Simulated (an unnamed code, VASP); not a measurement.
## One calculation of InGaP2, two programs

Contents of POSCAR:

```
InGaP2
1.0
    4.0439796290      0.0000000000      0.0000000000
    0.0000000000      4.0439796290      0.0000000000
    0.0000000000      0.0000000000      5.7691605617
Ga P In
1 2 1
Direct
    0.0000000000      0.0000000000      0.0000000000
    0.0000000000      0.5000000000      0.2286480191
    0.5000000000      0.0000000000      0.7713519809
    0.5000000000      0.5000000000      0.5000000000
```

File INCAR.step1:

```
PREC = Accurate
ENCUT = 550
ISMEAR = 0
SIGMA = 0.01
LREAL = F
LASPH = T
NELM = 120
NBANDS = 26
GGA = PE
ALGO = Normal
EDIFF = 1E-5
LWAVE = T
LCHARG = F
GGA_COMPAT = F
```

Contents of INCAR.step2:

```
PREC = Accurate
ENCUT = 550
EDIFF = 1E-6
ISMEAR = 0
SIGMA = 0.01
LREAL = F
LASPH = T
NELM = 120
ALGO = Normal
ISIF = 2
LWAVE = F
LCHARG = T
METAGGA = R2SCAN
LMIXTAU = T
LELF = T
LVHAR = T
NBANDS = 26
ISTART = 1
GGA_COMPAT = F
```

File KPOINTS:

```
regular mesh
0
Gamma
  6 6 4
```

Input for the unnamed code:

```yaml
crystal:
  lattice:
    - [4.043979629, 0.0, 0.0]
    - [0.0, 4.043979629, 0.0]
    - [0.0, 0.0, 5.7691605617]
  atoms:
    - { symbol: Ga, position: [0.0, 0.0, 0.0] }
    - { symbol: P, position: [0.0, 0.5, 0.2286480191] }
    - { symbol: In, position: [0.5, 0.5, 0.5] }
    - { symbol: P, position: [0.5, 0.0, 0.7713519809] }
kpoints:
  mp_grid: { grid: [6, 6, 4] }
hamiltonian:
  xc: r2scan
scf:
  occupations: { method: fixed }
  n_extra_bands: 5
output:
  forces: true
  stress: true
  eigenvalues: true
```

Alike in both runs: task single point; functional r2SCAN; k mesh 6 × 6 × 4; no spin polarisation.

|  | VASP | unnamed code |
| --- | --- | --- |
| version | VASP 6.6.1 | unnamed code |
| potentials or method | VASP PAW PBE potentials, release 64 (Ga_d, P, In_d) | plane waves, PAW |
| plane-wave cutoff (eV) | 550 | 500 |
| occupations | gaussian, width 0.01 eV | fixed |
| valence electrons in the cell | 36 | 36 |

```csv
,VASP,unnamed code,unnamed code less VASP
gap on the k mesh at the Fermi level (eV),1.17,1.18,+0.008
pressure (GPa),-2.2,-2.1,+0.08
rms of the force components (eV/Å),0.016,0.012,-0.0031
```

VASP's potentials were made for PBE, not for r2SCAN.

How long it took:

- unnamed code: 8.7 s of wall time on 2 threads of an Arm Neoverse V1, started by `dft run input.yaml --threads 2 --pin off --max-ram 2764MiB --backend cpu --events-out ev --progress --plain --runs-dir out`.

Each time is that of a single run on a shared host, so it is rough. A time includes anything else that the run computed. The unnamed code was a development build. These times show the scale of the cost.
